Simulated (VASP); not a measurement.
# MoS2 (P6_3/mmc) in VASP: notebook

The runs below take MoS2 through single point, with RPBE+D4, r2SCAN+U.

All numbers are computed with VASP 6.6.1; they aren't measurements. Logs are shortened: lines on timing, memory, paths and dates and some standing lists are left out, and cuts for length are marked.

### 1 The cell of the first run

Symmetry: P6_3/mmc, No. 194, hexagonal system. The conventional cell has a = 3.231 Å, b = 3.231 Å, c = 12.566 Å, α = 90.00°, β = 90.00°, γ = 120.00°. Mo (site symmetry -6m2) has 6 S at 2.45 Å and 6 Mo at 3.23 Å within 3.3 Å. S (site symmetry 3m) has 3 Mo at 2.45 Å and 7 S at 3.19 to 3.23 Å within 3.3 Å.

### 2 Single point, RPBE+D4

The input, INCAR:

```
SYSTEM = MoS2
  PREC = Accurate
  ENCUT = 520
  EDIFF = 1E-6
  ISMEAR = -1
  SIGMA = 0.05
  LREAL = .FALSE.
  LASPH = .TRUE.
  NELM = 80
  ALGO = Normal
  ISIF = 2
  LWAVE = .FALSE.
  LCHARG = .TRUE.
  GGA = RP
  IVDW = 13
  LELF = .TRUE.
  LVHAR = .TRUE.
  NBANDS = 35
```

The input, KPOINTS:

```
regular mesh
0
G
  10 10 3
  0 0 0
```

The input, POSCAR:

```
MoS2
1.0
    3.2311530343      0.0000000000      0.0000000000
   -1.6155765171      2.7982606112      0.0000000000
    0.0000000000      0.0000000000     12.5657084235
Mo S
2 4
Direct
    0.6666666667      0.3333333333      0.7500000000
    0.3333333333      0.6666666667      0.2500000000
    0.6666666667      0.3333333333      0.3770000000
    0.3333333333      0.6666666667      0.8770000000
    0.6666666667      0.3333333333      0.1230000000
    0.3333333333      0.6666666667      0.6230000000
```

Potentials or basis: VASP PAW PBE potentials, release 64 (Mo_sv, S).

Started as:

```
> cat potpaw_PBE.64/Mo_sv/POTCAR potpaw_PBE.64/S/POTCAR > POTCAR
> mpirun -np 1 vasp_std > vasp.out
```

OUTCAR:

```text
SYSTEM = MoS2
   PREC = Accurate
   ENCUT = 520
   EDIFF = 1E-6
   ISMEAR = -1
   LREAL = .FALSE.
   LASPH = .TRUE.
   NELM = 80
   ISIF = 2
   GGA = RP
   IVDW = 13

 ion  position               nearest neighbor table
   1  0.667  0.333  0.750-   4 2.45   6 2.45   4 2.45   6 2.45   4 2.45   6 2.45
   2  0.333  0.667  0.250-   3 2.45   5 2.45   3 2.45   5 2.45   3 2.45   5 2.45
   3  0.667  0.333  0.377-   2 2.45   2 2.45   2 2.45
   4  0.333  0.667  0.877-   1 2.45   1 2.45   1 2.45
   5  0.667  0.333  0.123-   2 2.45   2 2.45   2 2.45
   6  0.333  0.667  0.623-   1 2.45   1 2.45   1 2.45

  LATTYP: Found a hexagonal cell.
 ALAT       =     3.2311530343
 C/A-ratio  =     3.8889239507

  Lattice vectors:

 A1 = (   3.2311530343,   0.0000000000,   0.0000000000)
 A2 = (  -1.6155765171,   2.7982606112,   0.0000000000)
 A3 = (   0.0000000000,   0.0000000000,  12.5657084235)

Analysis of symmetry for initial positions (statically):
=====================================================================
 Subroutine PRICEL returns:
 Original cell was already a primitive cell.

 Routine SETGRP: Setting up the symmetry group for a
 hexagonal supercell.

 Subroutine GETGRP returns: Found 24 space group operations
 (whereof 12 operations were pure point group operations)
 out of a pool of 24 trial point group operations.

The static configuration has the point symmetry D_3d.
 The point group associated with its full space group is D_6h.

Analysis of symmetry for dynamics (positions and initial velocities):
=====================================================================
 Subroutine PRICEL returns:
 Original cell was already a primitive cell.

 Routine SETGRP: Setting up the symmetry group for a
 hexagonal supercell.

 Subroutine GETGRP returns: Found 24 space group operations
 (whereof 12 operations were pure point group operations)
 out of a pool of 24 trial point group operations.

The dynamic configuration has the point symmetry D_3d.
 The point group associated with its full space group is D_6h.

 Subroutine INISYM returns: Found 24 space group operations
 (whereof 12 operations are pure point group operations),
 and found     1 'primitive' translations

----------------------------------------------------------------------------------------

                                     Primitive cell

  volume of cell :     113.6142

[... 97 lines left out ...]
   LREAL  =      F    real-space projection
   EDIFFG = 0.1E-04   stopping-criterion for IOM
   NSW    =      0    number of steps for IOM
   IBRION =     -1    ionic relax: 0-MD 1-quasi-New 2-CG
   NFREE  =      0    steps in history (QN), initial steepest desc. (CG)
   ISIF   =      2    stress and relaxation
   ISYM   =      2    0-nonsym 1-usesym 2-fastsym
   POTIM  = 0.5000    time-step for ionic-motion
   TEBEG  =    0.0;   TEEND  =   0.0 temperature during run
   PSTRESS=    0.0 pullay stress
   NELECT =      52.0000    total number of electrons
   NUPDOWN=      -1.0000    fix difference up-down
   EMIN   =  10.00;   EMAX   =-10.00  energy-range for DOS
   EFERMI =   0.00;   METHOD = LEGACY
   ISMEAR =    -1;   SIGMA  =   0.05  broadening in eV -4-tet -1-fermi 0-gaus
   EFERMI_NEDOS =   21; number of points for ismear=-14 and -15
   IALGO  =     38    algorithm
   IMIX   =      4    mixing-type and parameters
     AMIX     =   0.40;   BMIX     =  1.00
     AMIX_MAG =   1.60;   BMIX_MAG =  1.00
  volume/ion in A,a.u.               =      18.94       127.78
  Fermi-wavevector in a.u.,A,eV,Ry     =   1.261629  2.384133 21.656505  1.591708
  Thomas-Fermi vector in A             =   2.395079
   LORBIT       =      0    0 simple, 1 ext, 2 COOP (PROOUT), +10 PAW based schemes
   GGA     = RP    functional components
   LHFCALC =     F    Hartree Fock is set to
   AEXX    =    0.0000 exact exchange contribution
   IVDW    =    13    specifies the selected vdW correction
   LEPSILON=     F    determine dielectric tensor
   LRPA    =     F    only Hartree local field effects (RPA)
 non-spin polarized calculation
  energy-cutoff  :      520.00
  volume of cell :      113.61
 maximum number of plane-waves:      3102
   NGX = 13   NGY = 13   NGZ = 47

 number of electron      52.0000000 magnetization

 Free energy of the ion-electron system (eV)
  ---------------------------------------------------
  ext. energy  EPLUGINS =         0.00000000
  ---------------------------------------------------
  free energy    TOTEN  =       -41.01533271 eV

  energy without entropy =      -41.01533146  energy(sigma->0) =      -41.01533208

 E-fermi :   7.2288     XC(G=0): -10.3709

 val. band max:        6.7754015974   @ k =   0.0000   0.0000   0.0000
 cond. band min:       7.8027426595   @ k =   0.2000   0.2000   0.0000
 fundamental gap:      1.0273410621
 Fermi energy:         7.2287603226

 k-point     1 :       0.0000    0.0000    0.0000
  band No.  band energies     occupation
      1     -54.7288      2.00000
      2     -54.7287      2.00000
      3     -28.8221      2.00000
      4     -28.8220      2.00000
      5     -28.6651      2.00000
      6     -28.6651      2.00000
[... 901 lines left out ...]
     34      10.3621      0.00000
     35      12.6613      0.00000

 [... further k-points ...]

------------------------ aborting loop because EDIFF is reached ----------------------------------------

  DFT-D4 for vdW energy calculation

  Edisp (eV):   -4.92655

  FORCE on cell =-STRESS in cart. coord.  units (eV):
  Direction    XX          YY          ZZ          XY          YZ          ZX
  --------------------------------------------------------------------------------------
  -------------------------------------------------------------------------------------
  Total      -7.59110    -7.59110    -7.55121    -0.00000     0.00000     0.00000
  in kB    -107.04899  -107.04899  -106.48641    -0.00000     0.00000     0.00000
  external pressure =     -106.86 kB  Pullay stress =        0.00 kB

 VOLUME and BASIS-vectors are now :
 -----------------------------------------------------------------------------
  energy-cutoff  :      520.00
  volume of cell :      113.61
      direct lattice vectors                 reciprocal lattice vectors
     3.231153034  0.000000000  0.000000000     0.309487044  0.178682428  0.000000000
    -1.615576517  2.798260611  0.000000000     0.000000000  0.357364856  0.000000000
     0.000000000  0.000000000 12.565708424     0.000000000  0.000000000  0.079581665

 POSITION                                       TOTAL-FORCE (eV/Angst)
 -----------------------------------------------------------------------------------
      1.61558      0.93275      9.42428        -0.000000      0.000000     -0.000000
     -0.00000      1.86551      3.14143         0.000000     -0.000000     -0.000000
      1.61558      0.93275      4.73727        -0.000000      0.000000     -0.918501
     -0.00000      1.86551     11.02013         0.000000     -0.000000     -0.918501
      1.61558      0.93275      1.54558        -0.000000      0.000000      0.918501
     -0.00000      1.86551      7.82844         0.000000     -0.000000      0.918501
 -----------------------------------------------------------------------------------
    total drift:                               -0.000000      0.000000     -0.000000

  FREE ENERGIE OF THE ION-ELECTRON SYSTEM (eV)
  ---------------------------------------------------
  free  energy   TOTEN  =       -45.9418851862 eV

  energy  without entropy=      -45.9418839356  energy(sigma->0) =      -45.94188456
```

OSZICAR:

```text
N       E                     dE             d eps       ncg     rms          rms(c)
DAV:   1     0.430225122041E+03    0.43023E+03   -0.29237E+04  2184   0.140E+03
DAV:   2    -0.213817932510E+02   -0.45161E+03   -0.43623E+03  2344   0.358E+02
DAV:   3    -0.436748777412E+02   -0.22293E+02   -0.21860E+02  2402   0.720E+01
DAV:   4    -0.441273029038E+02   -0.45243E+00   -0.45110E+00  2313   0.104E+01
DAV:   5    -0.441360691774E+02   -0.87663E-02   -0.87647E-02  2317   0.147E+00    0.298E+01
DAV:   6    -0.420674819999E+02    0.20686E+01   -0.14380E+01  2123   0.238E+01    0.131E+01
DAV:   7    -0.414049957790E+02    0.66249E+00   -0.70981E+00  2091   0.161E+01    0.764E+00
DAV:   8    -0.410107680605E+02    0.39423E+00   -0.98550E-01  2092   0.656E+00    0.285E+00
DAV:   9    -0.410236920499E+02   -0.12924E-01   -0.11025E-01  2260   0.166E+00    0.121E+00
DAV:  10    -0.410149840825E+02    0.87080E-02   -0.36009E-02  2185   0.129E+00    0.455E-01
DAV:  11    -0.410153823530E+02   -0.39827E-03   -0.23934E-03  2148   0.265E-01    0.249E-01
DAV:  12    -0.410152739113E+02    0.10844E-03   -0.75541E-04  2297   0.159E-01    0.931E-02
DAV:  13    -0.410153123825E+02   -0.38471E-04   -0.23565E-04  2213   0.807E-02    0.132E-02
DAV:  14    -0.410153284532E+02   -0.16071E-04   -0.26602E-05  1995   0.255E-02    0.132E-02
DAV:  15    -0.410153322007E+02   -0.37475E-05   -0.52441E-06  1984   0.107E-02    0.448E-03
DAV:  16    -0.410153327084E+02   -0.50765E-06   -0.11627E-06  1839   0.538E-03
   1 F= -.45941885E+02 E0= -.45941885E+02  d E =-.125060E-05
```

Run time: 67 s. Hardware: 1 thread of AMD EPYC 9R45 (Zen 5), shared host; peak memory 0.24 GiB.

What came out:

```yaml
Free_energy: -45.9419 eV
Pressure: -10.7 GPa
Largest_force: 0.919 eV/Å
Band_gap_on_the_k_mesh: 1.03 eV (least direct gap 1.73 eV)
Dispersion_energy_per_atom: -0.821 eV
```

Forces on the atoms (eV/Å):
```
Mo   0.000  0.000  0.000
Mo   0.000  0.000  0.000
S    0.000  0.000 -0.919
S    0.000  0.000 -0.919
S    0.000  0.000  0.919
S    0.000  0.000  0.919
```

Caveat: the cell stands under tension; the PAW data sets were made with another functional, which shifts forces and pressure a little. A k mesh can miss the band edges.

### 3 Single point, r2SCAN+U

This run uses another cell than the first one, of 17.86 Å³/atom.

POSCAR: that of step 2 with these lines changed.

```diff
@@ -2,5 +2,5 @@
 1.0
-    3.2311530343      0.0000000000      0.0000000000
-   -1.6155765171      2.7982606112      0.0000000000
-    0.0000000000      0.0000000000     12.5657084235
+    3.1690000000      0.0000000000      0.0000000000
+   -1.5845000000      2.7444345046      0.0000000000
+    0.0000000000      0.0000000000     12.3240000000
 Mo S
```

The input, INCAR.step1:

```
SYSTEM = MoS2
PREC = Accurate
ENCUT = 520
ISMEAR = -1
SIGMA = 0.05
LREAL = .False.
LASPH = .True.
NELM = 150
LMAXMIX = 4
LDAU = .True.
LDAUTYPE = 2
LDAUL = 2 -1
LDAUU = 5 0
LDAUJ = 0 0
NBANDS = 35
GGA = PE
ALGO = Normal
EDIFF = 1E-4
LWAVE = .True.
LCHARG = .False.
```

The input, INCAR.step2:

```
SYSTEM = MoS2
PREC = Accurate
ENCUT = 520
EDIFF = 1E-7
ISMEAR = -1
SIGMA = 0.05
LREAL = .False.
LASPH = .True.
NELM = 150
ALGO = Normal
ISIF = 2
LWAVE = .False.
LCHARG = .False.
LMAXMIX = 4
LDAU = .True.
LDAUTYPE = 2
LDAUL = 2 -1
LDAUU = 5 0
LDAUJ = 0 0
LDAUPRINT = 1
METAGGA = R2SCAN
LMIXTAU = .True.
NBANDS = 35
ISTART = 1
```

The input, KPOINTS:

```
Automatic mesh
0
Gamma
  10 10 3
  0 0 0
```

Potentials or basis: VASP PAW PBE potentials, release 64 (Mo_sv, S).

Started as:

```
> cat potpaw_PBE.64/Mo_sv/POTCAR potpaw_PBE.64/S/POTCAR > POTCAR
> cp INCAR.step1 INCAR
> mpirun -np 1 vasp_std > vasp.out
> cp INCAR.step2 INCAR
> mpirun -np 1 vasp_std > vasp.out
```

OUTCAR:

```text
SYSTEM = MoS2
   PREC = Accurate
   ENCUT = 520
   EDIFF = 1E-7
   ISMEAR = -1
   LREAL = .False.
   LASPH = .True.
   NELM = 150
   ISIF = 2
   METAGGA = R2SCAN
   ISTART = 1

 ion  position               nearest neighbor table
   1  0.667  0.333  0.750-   4 2.41   6 2.41   4 2.41   6 2.41   4 2.41   6 2.41
   2  0.333  0.667  0.250-   3 2.41   5 2.41   3 2.41   5 2.41   3 2.41   5 2.41
   3  0.667  0.333  0.377-   2 2.41   2 2.41   2 2.41
   4  0.333  0.667  0.877-   1 2.41   1 2.41   1 2.41
   5  0.667  0.333  0.123-   2 2.41   2 2.41   2 2.41
   6  0.333  0.667  0.623-   1 2.41   1 2.41   1 2.41

  LATTYP: Found a hexagonal cell.
 ALAT       =     3.1690000000
 C/A-ratio  =     3.8889239508

  Lattice vectors:

 A1 = (   3.1690000000,   0.0000000000,   0.0000000000)
 A2 = (  -1.5845000000,   2.7444345046,   0.0000000000)
 A3 = (   0.0000000000,   0.0000000000,  12.3240000000)

Analysis of symmetry for initial positions (statically):
=====================================================================
 Subroutine PRICEL returns:
 Original cell was already a primitive cell.

 Routine SETGRP: Setting up the symmetry group for a
 hexagonal supercell.

 Subroutine GETGRP returns: Found 24 space group operations
 (whereof 12 operations were pure point group operations)
 out of a pool of 24 trial point group operations.

The static configuration has the point symmetry D_3d.
 The point group associated with its full space group is D_6h.

Analysis of symmetry for dynamics (positions and initial velocities):
=====================================================================
[... 221 lines left out ...]
  o =  0.3809  v =  0.0000  0.0000  0.0000  0.0000  0.0000  1.0000  0.0000  0.0000  0.0000  0.0000      0.0000  0.0000  0.0000  0.0000  0.0000  0.0000  0.0000  0.0000  0.0000  0.0000
  o =  0.3809  v =  0.0000  0.0000  0.0000  0.0000  0.0000  0.0000 -0.0000 -0.0000 -0.0000  1.0000      0.0000  0.0000  0.0000  0.0000  0.0000  0.0000  0.0000  0.0000  0.0000  0.0000
  o =  0.3809  v =  0.0000 -0.0000 -0.0000 -0.0000  1.0000  0.0000  0.0000  0.0000  0.0000  0.0000      0.0000  0.0000  0.0000  0.0000  0.0000  0.0000  0.0000  0.0000  0.0000  0.0000
  o =  0.4303  v =  0.0000  0.0000  0.0000  0.0000  0.0000  0.0000  0.0000 -1.0000 -0.0000 -0.0000      0.0000  0.0000  0.0000  0.0000  0.0000  0.0000  0.0000  0.0000  0.0000  0.0000
  o =  0.4303  v =  0.0000  0.0000 -1.0000 -0.0000 -0.0000  0.0000  0.0000  0.0000  0.0000  0.0000      0.0000  0.0000  0.0000  0.0000  0.0000  0.0000  0.0000  0.0000  0.0000  0.0000

 number of electron      51.9999997 magnetization

 Free energy of the ion-electron system (eV)
  ---------------------------------------------------
  ext. energy  EPLUGINS =         0.00000000
  ---------------------------------------------------
  free energy    TOTEN  =       -78.16461499 eV

  energy without entropy =      -78.16461449  energy(sigma->0) =      -78.16461474

 E-fermi :   7.9256     XC(G=0): -11.5082

 val. band max:        7.4290922852   @ k =   0.0000   0.0000   0.0000
 cond. band min:       8.5404540057   @ k =   0.2000   0.2000   0.0000
 fundamental gap:      1.1113617204
 Fermi energy:         7.9256358218

 k-point     1 :       0.0000    0.0000    0.0000
  band No.  band energies     occupation
      1     -56.5306      2.00000
      2     -56.5306      2.00000
      3     -29.8964      2.00000
      4     -29.8963      2.00000
      5     -29.7139      2.00000
      6     -29.7139      2.00000
[... 901 lines left out ...]
     34      11.5757      0.00000
     35      13.6490      0.00000

 [... further k-points ...]

------------------------ aborting loop because EDIFF is reached ----------------------------------------

  FORCE on cell =-STRESS in cart. coord.  units (eV):
  Direction    XX          YY          ZZ          XY          YZ          ZX
  --------------------------------------------------------------------------------------
  -------------------------------------------------------------------------------------
  Total        3.0121934      3.0121934      2.2901263      0.0000000      0.0000000      0.0000000
  in kB       45.0263384     45.0263384     34.2328632      0.0000000      0.0000000      0.0000000
  external PRESSURE =      41.4285133 kB  Pullay stress =       0.0000000 kB

 VOLUME and BASIS-vectors are now :
 -----------------------------------------------------------------------------
  energy-cutoff  :      520.00
  volume of cell :      107.18
      direct lattice vectors                 reciprocal lattice vectors
     3.169000000  0.000000000  0.000000000     0.315556958  0.182186895  0.000000000
    -1.584500000  2.744434505  0.000000000     0.000000000  0.364373789  0.000000000
     0.000000000  0.000000000 12.324000000     0.000000000  0.000000000  0.081142486

 POSITION                                       TOTAL-FORCE (eV/Angst)
 -----------------------------------------------------------------------------------
      1.58450      0.91481      9.24300        -0.000000     -0.000000      0.000000
     -0.00000      1.82962      3.08100         0.000000      0.000000      0.000000
      1.58450      0.91481      4.64615         0.000000      0.000000      0.126419
     -0.00000      1.82962     10.80815        -0.000000      0.000000      0.126419
      1.58450      0.91481      1.51585         0.000000     -0.000000     -0.126419
     -0.00000      1.82962      7.67785        -0.000000      0.000000     -0.126419
 -----------------------------------------------------------------------------------
    total drift:                               -0.000000      0.000000     -0.000000

  FREE ENERGIE OF THE ION-ELECTRON SYSTEM (eV)
  ---------------------------------------------------
  free  energy   TOTEN  =       -78.1646149930 eV

  energy  without entropy=      -78.1646144907  energy(sigma->0) =      -78.16461474
```

OSZICAR.step1:

```text
N       E                     dE             d eps       ncg     rms          rms(c)
DAV:   1     0.453090595962E+03    0.45309E+03   -0.29128E+04  2144   0.141E+03
DAV:   2    -0.125203654267E+02   -0.46561E+03   -0.44985E+03  2352   0.366E+02
DAV:   3    -0.349165398733E+02   -0.22396E+02   -0.21967E+02  2378   0.740E+01
DAV:   4    -0.353777310775E+02   -0.46119E+00   -0.45970E+00  2327   0.107E+01
DAV:   5    -0.353866964385E+02   -0.89654E-02   -0.89631E-02  2307   0.150E+00    0.334E+01
DAV:   6    -0.324185973205E+02    0.29681E+01   -0.15500E+01  2153   0.251E+01    0.131E+01
DAV:   7    -0.318987713389E+02    0.51983E+00   -0.49509E+00  2099   0.138E+01    0.700E+00
DAV:   8    -0.316867414565E+02    0.21203E+00   -0.63983E-01  2138   0.525E+00    0.286E+00
DAV:   9    -0.316936844910E+02   -0.69430E-02   -0.72488E-02  2302   0.127E+00    0.101E+00
DAV:  10    -0.316882358683E+02    0.54486E-02   -0.29182E-02  2178   0.115E+00    0.518E-01
DAV:  11    -0.316883597979E+02   -0.12393E-03   -0.15881E-03  2178   0.212E-01    0.307E-01
DAV:  12    -0.316881237227E+02    0.23608E-03   -0.63165E-04  1954   0.147E-01    0.178E-01
DAV:  13    -0.316881574960E+02   -0.33773E-04   -0.39772E-04  1871   0.988E-02
   1 F= -.31688157E+02 E0= -.31688157E+02  d E =-.140574E-05
```

Run time: 4.7 min. Hardware: 1 thread of AMD EPYC 9R45 (Zen 5), shared host; peak memory 0.25 GiB.

What came out:

```
Free energy            : -78.1646 eV
Pressure               : 4.1 GPa
Largest force          : 0.126 eV/Å
Band gap on the k mesh : 1.11 eV (least direct gap 1.85 eV)
```

Forces in eV/Å, atoms in the order of the input:
```
Mo   0.000  0.000  0.000
Mo   0.000  0.000  0.000
S    0.000  0.000  0.126
S    0.000  0.000  0.126
S    0.000  0.000 -0.126
S    0.000  0.000 -0.126
```

Stress tensor (GPa, compression positive):
```
4.50 0.00 0.00
0.00 4.50 0.00
0.00 0.00 3.42
```

Eigenvalues of the final occupation matrices:
```tsv
site	spin	trace	eigenvalues
site 1 d	1	1.92	0.36 0.36 0.38 0.38 0.43
site 1 d	2	1.92	0.36 0.36 0.38 0.38 0.43
site 2 d	1	1.92	0.36 0.36 0.38 0.38 0.43
site 2 d	2	1.92	0.36 0.36 0.38 0.38 0.43
```

Caveat: the cell stands under pressure; the PAW data sets were made with another functional, which shifts forces and pressure a little. A k mesh can miss the band edges.
